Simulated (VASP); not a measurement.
# Pd2Rh (P4/mmm) in VASP: single point with r2SCAN

Aim: the single point of Pd2Rh with r2SCAN.

Program: VASP 6.6.1. These are calculated values, not measurements. Logs are shortened: lines on timing, memory, paths and dates and some standing lists are left out, and cuts for length are marked.

## Step 1: The cell of the first run

Symmetry: P4/mmm, No. 123, tetragonal system. The conventional cell has a = 3.884 Å, b = 3.884 Å, c = 2.559 Å, α = 90.00°, β = 90.00°, γ = 90.00°. Rh (site symmetry 4/mmm) has 8 Pd at 2.33 Å and 2 Rh at 2.56 Å within 3.1 Å. Within 3.1 Å of Pd (site symmetry mmm) lie 4 Rh at 2.33 Å and 6 Pd at 2.56 to 2.75 Å.

## Step 2: Single point, r2SCAN

POSCAR

```
Pd2Rh
1.0
    3.8844690000      0.0000000000      0.0000000000
    0.0000000000      3.8844690000      0.0000000000
    0.0000000000      0.0000000000      2.5589190000
Rh Pd
1 2
Direct
    0.0000000000      0.0000000000      0.0000000000
    0.0000000000      0.5000000000      0.5000000000
    0.5000000000      0.0000000000      0.5000000000
```

INCAR.step1

```
SYSTEM = Pd2Rh
PREC     = Accurate       ! precision mode
ENCUT    = 550            ! plane-wave cutoff, eV
ISMEAR   = -1             ! smearing method
SIGMA    = 0.1            ! smearing width, eV
LREAL    = .False.        ! projectors in reciprocal space
LASPH    = .True.         ! aspherical terms in the spheres
NELM     = 120            ! most SCF steps
NBANDS   = 24             ! bands
GGA      = PE             ! functional
ALGO     = Normal         ! electronic algorithm
EDIFF    = 1E-5           ! SCF threshold, eV
LWAVE    = .True.         ! write WAVECAR
LCHARG   = .False.        ! write CHGCAR
GGA_COMPAT= .False.
```

INCAR.step2

```
SYSTEM = Pd2Rh
PREC     = Accurate       ! precision mode
ENCUT    = 550            ! plane-wave cutoff, eV
EDIFF    = 1E-6           ! SCF threshold, eV
ISMEAR   = -1             ! smearing method
SIGMA    = 0.1            ! smearing width, eV
LREAL    = .False.        ! projectors in reciprocal space
LASPH    = .True.         ! aspherical terms in the spheres
NELM     = 120            ! most SCF steps
ALGO     = Normal         ! electronic algorithm
ISIF     = 2              ! what is computed and relaxed
LWAVE    = .False.        ! write WAVECAR
LCHARG   = .False.        ! write CHGCAR
METAGGA  = R2SCAN         ! meta-GGA
LMIXTAU  = .True.       
NBANDS   = 24             ! bands
ISTART   = 1            
GGA_COMPAT= .False.
```

KPOINTS

```
Automatic mesh
0
Gamma
  9 9 13
  0 0 0
```

Potentials or basis: VASP PAW PBE potentials, release 64 (Rh_pv, Pd).

On the command line:

```console
$ cat potpaw_PBE.64/Rh_pv/POTCAR potpaw_PBE.64/Pd/POTCAR > POTCAR
$ cp INCAR.step1 INCAR
$ mpirun -np 1 vasp_std > vasp.out
$ cp INCAR.step2 INCAR
$ mpirun -np 1 vasp_std > vasp.out
```

OUTCAR:

```text
SYSTEM = Pd2Rh
   PREC = Accurate
   ENCUT = 550
   EDIFF = 1E-6
   ISMEAR = -1
   LREAL = .False.
   LASPH = .True.
   NELM = 120
   ISIF = 2
   METAGGA = R2SCAN
   ISTART = 1

 ion  position               nearest neighbor table
   1  0.000  0.000  0.000-   2 2.33   3 2.33   2 2.33   3 2.33   2 2.33   2 2.33   3 2.33   3 2.33

   2  0.000  0.500  0.500-   1 2.33   1 2.33   1 2.33   1 2.33   3 2.75   3 2.75   3 2.75   3 2.75

   3  0.500  0.000  0.500-   1 2.33   1 2.33   1 2.33   1 2.33   2 2.75   2 2.75   2 2.75   2 2.75

  LATTYP: Found a simple tetragonal cell.
 ALAT       =     3.8844690000
 C/A-ratio  =     0.6587564478

  Lattice vectors:

 A1 = (   3.8844690000,   0.0000000000,   0.0000000000)
 A2 = (   0.0000000000,   3.8844690000,   0.0000000000)
 A3 = (   0.0000000000,   0.0000000000,   2.5589190000)

Analysis of symmetry for initial positions (statically):
=====================================================================
 Subroutine PRICEL returns:
 Original cell was already a primitive cell.

 Routine SETGRP: Setting up the symmetry group for a
 simple tetragonal supercell.

 Subroutine GETGRP returns: Found 16 space group operations
 (whereof 16 operations were pure point group operations)
 out of a pool of 16 trial point group operations.

The static configuration has the point symmetry D_4h.

Analysis of symmetry for dynamics (positions and initial velocities):
=====================================================================
 Subroutine PRICEL returns:
 Original cell was already a primitive cell.

 Routine SETGRP: Setting up the symmetry group for a
 simple tetragonal supercell.

 Subroutine GETGRP returns: Found 16 space group operations
 (whereof 16 operations were pure point group operations)
 out of a pool of 16 trial point group operations.

The dynamic configuration has the point symmetry D_4h.

 Subroutine INISYM returns: Found 16 space group operations
 (whereof 16 operations are pure point group operations),
 and found     1 'primitive' translations

----------------------------------------------------------------------------------------

                                     Primitive cell

[... 84 lines left out ...]
   ISTART =      1    job   : 0-new  1-cont  2-samecut
   ICHARG =      0    charge: 1-file 2-atom 10-const
   ISPIN  =      1    spin polarized calculation?
   LNONCOLLINEAR =      F non collinear calculations
   LSORBIT =      F    spin-orbit coupling
   LASPH  =      T    aspherical Exc in radial PAW
   ENCUT  =  550.0 eV  40.42 Ry    6.36 a.u.   7.43  7.43  4.89*2*pi/ulx,y,z
   NELM   =    120;   NELMIN=  2; NELMDL=  0     # of ELM steps
   EDIFF  = 0.1E-05   stopping-criterion for ELM
   LREAL  =      F    real-space projection
   EDIFFG = 0.1E-04   stopping-criterion for IOM
   NSW    =      0    number of steps for IOM
   IBRION =     -1    ionic relax: 0-MD 1-quasi-New 2-CG
   NFREE  =      0    steps in history (QN), initial steepest desc. (CG)
   ISIF   =      2    stress and relaxation
   ISYM   =      2    0-nonsym 1-usesym 2-fastsym
   POTIM  = 0.5000    time-step for ionic-motion
   TEBEG  =    0.0;   TEEND  =   0.0 temperature during run
   PSTRESS=    0.0 pullay stress
   NELECT =      35.0000    total number of electrons
   NUPDOWN=      -1.0000    fix difference up-down
   EMIN   =  10.00;   EMAX   =-10.00  energy-range for DOS
   EFERMI =   0.00;   METHOD = LEGACY
   ISMEAR =    -1;   SIGMA  =   0.10  broadening in eV -4-tet -1-fermi 0-gaus
   EFERMI_NEDOS =   21; number of points for ismear=-14 and -15
   IALGO  =     38    algorithm
   IMIX   =      4    mixing-type and parameters
     AMIX     =   0.40;   BMIX     =  1.00
     AMIX_MAG =   1.60;   BMIX_MAG =  1.00
  volume/ion in A,a.u.               =      12.87        86.86
  Fermi-wavevector in a.u.,A,eV,Ry     =   1.584373  2.994032 34.153879  2.510239
  Thomas-Fermi vector in A             =   2.684001
   LORBIT       =      0    0 simple, 1 ext, 2 COOP (PROOUT), +10 PAW based schemes
   METAGGA = R2SCAN    functional components
   LHFCALC =     F    Hartree Fock is set to
   AEXX    =    0.0000 exact exchange contribution
   IVDW    =     0    specifies the selected vdW correction
   LEPSILON=     F    determine dielectric tensor
   LRPA    =     F    only Hartree local field effects (RPA)
 non-spin polarized calculation
  energy-cutoff  :      550.00
  volume of cell :       38.61
 maximum number of plane-waves:      1158
 NGX is ok and might be reduce to    30

 number of electron      35.0000017 magnetization

 Free energy of the ion-electron system (eV)
  ---------------------------------------------------
  ext. energy  EPLUGINS =         0.00000000
  ---------------------------------------------------
  free energy    TOTEN  =       -64.94986295 eV

  energy without entropy =      -64.85524558  energy(sigma->0) =      -64.90255426

 E-fermi :  12.6443     XC(G=0): -15.0056

 val. band max:       12.6359980706   @ k =   0.1111   0.1111   0.3077
 cond. band min:      12.6473833748   @ k =   0.4444   0.2222   0.3077
 fundamental gap:      0.0113853042
 Fermi energy:        12.6442779948

 k-point     1 :       0.0000    0.0000    0.0000
  band No.  band energies     occupation
      1     -35.7535      2.00000
      2     -35.7535      2.00000
      3     -35.6602      2.00000
      4       2.8715      2.00000
      5       4.3652      2.00000
      6       4.8213      2.00000
[... 637 lines left out ...]
     23      25.2254      0.00000
     24      27.7914      0.00000

 [... further k-points ...]

------------------------ aborting loop because EDIFF is reached ----------------------------------------

  FORCE on cell =-STRESS in cart. coord.  units (eV):
  Direction    XX          YY          ZZ          XY          YZ          ZX
  --------------------------------------------------------------------------------------
  -------------------------------------------------------------------------------------
  Total       26.1210569     26.1210569     26.9832512      0.0000000     -0.0000000      0.0000000
  in kB     1083.8806632   1083.8806632   1119.6570023      0.0000000     -0.0000000      0.0000000
  external PRESSURE =    1095.8061095 kB  Pullay stress =       0.0000000 kB

 VOLUME and BASIS-vectors are now :
 -----------------------------------------------------------------------------
  energy-cutoff  :      550.00
  volume of cell :       38.61
      direct lattice vectors                 reciprocal lattice vectors
     3.884469000  0.000000000  0.000000000     0.257435444  0.000000000  0.000000000
     0.000000000  3.884469000  0.000000000     0.000000000  0.257435444  0.000000000
     0.000000000  0.000000000  2.558919000     0.000000000  0.000000000  0.390790017

 POSITION                                       TOTAL-FORCE (eV/Angst)
 -----------------------------------------------------------------------------------
      0.00000      0.00000      0.00000         0.000000      0.000000      0.000000
      0.00000      1.94223      1.27946         0.000000      0.000000      0.000000
      1.94223      0.00000      1.27946         0.000000      0.000000      0.000000
 -----------------------------------------------------------------------------------
    total drift:                                0.000000      0.000000     -0.000000

  FREE ENERGIE OF THE ION-ELECTRON SYSTEM (eV)
  ---------------------------------------------------
  free  energy   TOTEN  =       -64.9498629466 eV

  energy  without entropy=      -64.8552455809  energy(sigma->0) =      -64.90255426
```

OUTCAR.step1:

```text
SYSTEM = Pd2Rh
   PREC = Accurate
   ENCUT = 550
   ISMEAR = -1
   LREAL = .False.
   LASPH = .True.
[... 875 lines left out ...]
      0.00000      0.00000      0.00000         0.000000      0.000000      0.000000
      0.00000      1.94223      1.27946         0.000000      0.000000      0.000000
      1.94223      0.00000      1.27946         0.000000      0.000000      0.000000
 -----------------------------------------------------------------------------------
    total drift:                                0.000000      0.000000     -0.000000

  FREE ENERGIE OF THE ION-ELECTRON SYSTEM (eV)
  ---------------------------------------------------
  free  energy   TOTEN  =       -12.3347960869 eV

  energy  without entropy=      -12.2295444595  energy(sigma->0) =      -12.28217027
```

It took 4.7 min on 1 thread of Intel Xeon 8481C, shared host; peak memory 0.23 GiB.

What came out:

```
Free energy            : -64.9499 eV
Pressure               : 109.6 GPa
Band gap on the k mesh : zero (an odd number of electrons rules out a gap without spin polarisation)
```

Levels at points of the mesh, in eV from the Fermi level:
```
           k point  band 16  band 17  band 18  band 19  band 20  band 21
(0.00, 0.00, 0.00)     0.00     0.56     2.17     2.17     2.81     2.81
```

Caveat: the cell stands under pressure; the PAW data sets were made with another functional, which shifts forces and pressure a little.
